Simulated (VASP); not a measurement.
A run of VASP 6.6.1:

The input INCAR:

```
SYSTEM = SiBF7
PREC = Accurate
ENCUT = 520
EDIFF = 1E-7
ISMEAR = -1
SIGMA = 0.02
LREAL = Auto
LASPH = .TRUE.
NELM = 60
ALGO = Normal
ISIF = 2
LWAVE = .FALSE.
LCHARG = .FALSE.
GGA = PE
IBRION = 2
NSW = 35
EDIFFG = -0.3
```

The input KPOINTS:

```
regular mesh
0
G
  1 1 1
  0 0 0
```

Contents of POSCAR:

```
SiBF7
1.0
    8.0824800000      0.0000000000      0.0000000000
    0.0000000000      8.0824800000      0.0000000000
    0.0000000000      0.0000000000      8.0824800000
B F Si
3 21 3
Direct
    0.8073762000      0.9831073000      0.5019843000
    0.6611821000      0.5218138000      0.5409907000
    0.3092914000      0.8093652000      0.3094163000
    0.8335240000      1.0847770000      0.6273754000
    0.9275558000      0.8854035000      0.4495038000
    0.6610490000      0.9791415000      0.4290736000
    0.6688221000      0.6038783000      0.3997448000
    0.7692162000      0.4031784000      0.5725761000
    0.5455081000      0.5583848000      0.6506513000
    0.3962010000      0.7255909000      0.4197429000
    0.2234231000      0.7296520000      0.1953295000
    0.3082500000      0.9728526000      0.3131766000
    0.5454869000      0.4728568000      0.1035902000
    0.3209789000      0.2472753000      0.1309057000
    0.3252051000      0.4382302000     -0.1251322000
    0.5523003000      0.2168009000     -0.0872657000
    0.2664100000      0.9501281000      0.9429586000
   -0.0107136000      0.8526733000      0.8174910000
    0.1005374000      1.1447507000      0.7515289000
    0.2458798000      0.8873663000      0.6304262000
    1.0624665000      0.5293121000     -0.0994210000
    0.8332748000      0.6315428000      0.0982076000
    0.7975601000      0.3555455000     -0.0585948000
    1.0114445000      0.3785633000      0.1775421000
    0.4359928000      0.3437908000      0.0055245000
    0.1505284000      0.9587296000      0.7856012000
    0.9261865000      0.4737409000      0.0294335000
```

Potentials or basis: VASP PAW PBE potentials, release 64 (B, F, Si).

Command:

```sh
$ cat potpaw_PBE.64/B/POTCAR potpaw_PBE.64/F/POTCAR potpaw_PBE.64/Si/POTCAR > POTCAR
$ mpirun -np 1 vasp_gam > vasp.out
```

Hardware: 1 thread of AMD EPYC 7R13 Processor (Zen 3), with other jobs on the host.

Question: Estimate the wall time of this run.

Answer: It took 26 min on 1 thread of AMD EPYC 7R13 Processor (Zen 3), with other jobs on the host, peak memory 0.48 GiB. Counts: scf iterations 370, k points 1, ion steps 30.
